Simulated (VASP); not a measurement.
Write the native input for VASP 6.6.1 that does the following.

- Task: single point
- Functional: PBE
- Potentials or basis: VASP PAW PBE potentials, release 64 (Ti_sv, Al)
- Cutoff: 550 eV
- k mesh: 12 × 12 × 12
- Occupations: gaussian, width 0.1 eV
- Spin: no spin polarisation
- Dipole correction: no
- Second try: timeout
- Further INCAR settings: ALGO = Normal; EDIFF = 1e-06; NBANDS = 31

The structure of TiAl3 lies in POSCAR:

```
TiAl3
1.0
   -2.0097805632      2.0097805632      8.6215885170
    2.0097805632     -2.0097805632      8.6215885170
    2.0097805632      2.0097805632     -8.6215885170
Ti Al
2 6
Direct
    0.1186683844      0.1186683844      0.0000000000
    0.8813316156      0.8813316156      0.0000000000
    0.5000000000      0.0000000000      0.5000000000
    0.0000000000      0.5000000000      0.5000000000
    0.7500000000      0.2500000000      0.5000000000
    0.6242146248      0.6242146248      0.0000000000
    0.2500000000      0.7500000000      0.5000000000
    0.3757853752      0.3757853752      0.0000000000
```

One way to write it, as run:

INCAR

```
PREC     = Accurate       # precision mode
ENCUT    = 550            # plane-wave cutoff, eV
EDIFF    = 1E-6           # SCF threshold, eV
ISMEAR   = 0              # smearing method
SIGMA    = 0.1            # smearing width, eV
LREAL    = False          # projectors in reciprocal space
LASPH    = True           # aspherical terms in the spheres
NELM     = 120            # most SCF steps
ALGO     = Normal         # electronic algorithm
ISIF     = 2              # what is computed and relaxed
LWAVE    = False          # write WAVECAR
LCHARG   = False          # write CHGCAR
GGA      = PE             # functional
NBANDS   = 31             # bands
GGA_COMPAT= False        
KPAR     = 8
```

KPOINTS

```
regular mesh
0
Gamma
  12 12 12
```

Potentials or basis: VASP PAW PBE potentials, release 64 (Ti_sv, Al).

Run with:

```bash
$ cat potpaw_PBE.64/Ti_sv/POTCAR potpaw_PBE.64/Al/POTCAR > POTCAR
$ mpirun -np 8 vasp_std > vasp.out
```

It gave:

| Quantity | Value |
| --- | --- |
| Pressure | -8.3 GPa |
| Largest force | 0.005 eV/Å |
| Band gap on the k mesh | zero (bands 21 and 22 overlap by 1.55 eV) |

Caveat: the cell stands under tension.

Wall time 8.5 min on 8 MPI ranks on Intel(R) Xeon(R) Platinum 8375C CPU @ 2.90GHz (Ice Lake), on a shared host, peak memory 1.1 GiB a rank.
